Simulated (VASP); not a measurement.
A run of VASP 6.6.1:

The input INCAR:

```
PREC = Accurate
ENCUT = 840
EDIFF = 1E-6
ISMEAR = 0
SIGMA = 0.01
LREAL = False
LASPH = True
NELM = 120
ALGO = Normal
ISIF = 2
LWAVE = False
LCHARG = False
GGA = PE
NBANDS = 15
GGA_COMPAT = False
```

KPOINTS

```
Automatic mesh
0
Gamma
  2 2 2
```

File POSCAR:

```
MgO
1.0
    2.6233491285      0.0000000000      0.0000000000
    0.0000000000      2.6233491285      0.0000000000
    0.0000000000      0.0000000000      2.6233491285
Mg O
1 1
Direct
    0.0000000000      0.0000000000      0.0000000000
    0.5000000000      0.5000000000      0.5000000000
```

Potentials or basis: VASP PAW PBE potentials, release 64 (Mg_sv, O).

Launch:

```console
$ cat potpaw_PBE.64/Mg_sv/POTCAR potpaw_PBE.64/O/POTCAR > POTCAR
$ mpirun -np 1 vasp_std > vasp.out
```

Hardware: 1 thread of AMD EPYC 7R13 Processor (Zen 3) (shared host).

Problem. Estimate the wall time of this run.

Solution. It took 3.2 s on 1 thread of AMD EPYC 7R13 Processor (Zen 3) (shared host), peak memory 0.12 GiB. Counts: scf iterations 12, k points 4.
